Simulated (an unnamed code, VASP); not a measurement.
# ZnO in VASP and in the unnamed code

```
Zn O
1.0
     3.23002    0.00000    0.00000
    -1.61501    2.79728    0.00000
     0.00000    0.00000   10.42859
Zn O
4 4
Cartesian
  0.0000 1.8649 0.0083
  0.0000 1.8649 5.2226
  1.6150 0.9324 2.6154
  1.6150 0.9324 7.8297
  0.0000 1.8649 1.9841
  0.0000 1.8649 7.1984
  1.6150 0.9324 4.5913
  1.6150 0.9324 9.8056
```

Alike in both runs: task single point; functional PBEsol; k mesh 12 × 12 × 4; occupations gaussian, width 0.05 eV; no spin polarisation.

|  | VASP | unnamed code |
| --- | --- | --- |
| version | VASP 6.6.1 | unnamed code |
| potentials or method | VASP PAW PBE potentials, release 64 (Zn, O) | scalar-relativistic, plane waves, PAW |
| plane-wave cutoff (eV) | 520 | 420 |
| valence electrons in the cell | 72 | 72 |

VASP gave:

* gap on the k mesh at the Fermi level (eV): 0.69
* pressure (GPa): 1.0

Q: Which values does the unnamed code return?

A: gap on the k mesh at the Fermi level (eV): 0.70; pressure (GPa): 0.0.

VASP's potentials were made for PBE, not for PBEsol. With one functional, cell and mesh, what is left measures potentials, basis and numerics.

Cost of the runs:

|  | VASP | unnamed code |
| --- | --- | --- |
| wall time | not given | 29 s |
| run on | 4 cores (one MPI rank each) | 2 threads |
| processor | virtual AMD Turin | Intel Xeon Platinum 8581C (Emerald Rapids) |
| launch command | `mpirun -np 4 vasp_std > vasp.out` | `dft run input.yaml --threads 2 --pin off --max-ram 5120MiB --backend cpu --events-out ev --progress --plain --runs-dir out` |

Each time is that of a single run on a shared host, so it is rough. A time includes anything else that the run computed. The unnamed code was a development build. These times show the scale of the cost.
